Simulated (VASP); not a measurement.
Wanted: the native input for a VASP 6.6.1 run.

```yaml
Task: single point
Functional: PBE-based global hybrid with 5 % exact exchange
Potentials_or_basis: VASP PAW PBE potentials, release 64 (Sn_d, Te)
Cutoff: 400 eV
k_mesh: 4 × 4 × 4
Occupations: gaussian, width 0.01 eV
Spin: no spin polarisation
Dipole_correction: no
Grid_for_exact_exchange_PRECFOCK: Normal
Share_of_exact_exchange: 0.05
Further_INCAR_settings: ALGO = Normal; EDIFF = 1e-06; NBANDS = 17
```

SnTe:

```
Sn Te
1.0
     0.00000    3.15085    3.15085
     3.15085    0.00000    3.15085
     3.15085    3.15085    0.00000
Sn Te
1 1
Cartesian
  0.0000 0.0000 0.0000
  3.1509 3.1509 3.1509
```

One way to write it, as run:

POSCAR

```
SnTe
1.0
    0.0000000000      3.1508500000      3.1508500000
    3.1508500000      0.0000000000      3.1508500000
    3.1508500000      3.1508500000      0.0000000000
Sn Te
1 1
Direct
    0.0000000000      0.0000000000      0.0000000000
    0.5000000000      0.5000000000      0.5000000000
```

INCAR.step1

```
SYSTEM = SnTe
  PREC = Accurate
  ENCUT = 400
  EDIFF = 1E-5
  ISMEAR = 0
  SIGMA = 0.01
  LREAL = .FALSE.
  LASPH = .TRUE.
  NELM = 120
  ALGO = Normal
  ISIF = 2
  LWAVE = .TRUE.
  LCHARG = .FALSE.
  GGA = PE
  NBANDS = 17
  GGA_COMPAT = .FALSE.
```

INCAR.step2

```
SYSTEM = SnTe
  PREC = Accurate
  ENCUT = 400
  EDIFF = 1E-6
  ISMEAR = 0
  SIGMA = 0.01
  LREAL = .FALSE.
  LASPH = .TRUE.
  NELM = 120
  ALGO = Normal
  ISIF = 2
  LWAVE = .FALSE.
  LCHARG = .FALSE.
  GGA = PE
  LHFCALC = .TRUE.
  AEXX = 0.05
  PRECFOCK = Normal
  ISTART = 1
  NBANDS = 17
  GGA_COMPAT = .FALSE.
```

KPOINTS

```
Automatic mesh
0
G
  4 4 4
  0 0 0
```

Potentials or basis: VASP PAW PBE potentials, release 64 (Sn_d, Te).

The run is started by

```bash
$ cat potpaw_PBE.64/Sn_d/POTCAR potpaw_PBE.64/Te/POTCAR > POTCAR
$ cp INCAR.step1 INCAR
$ mpirun -np 1 vasp_std > vasp.out
$ cp INCAR.step2 INCAR
$ mpirun -np 1 vasp_std > vasp.out
```

Results of the run:

- Pressure: 1.2 GPa
- Band gap on the k mesh: 0.20 eV

Caveat: the k points lie up to 0.43 Å⁻¹ apart; the PAW data sets were made with another functional, which shifts forces and pressure a little; spin-orbit coupling is left out, which moves the levels of the heavy elements.

Run time: 4.7 min on 1 thread of Intel(R) Xeon(R) Platinum 8259CL CPU @ 2.50GHz (Skylake/Cascade Lake) (shared host), peak memory 0.17 GiB.
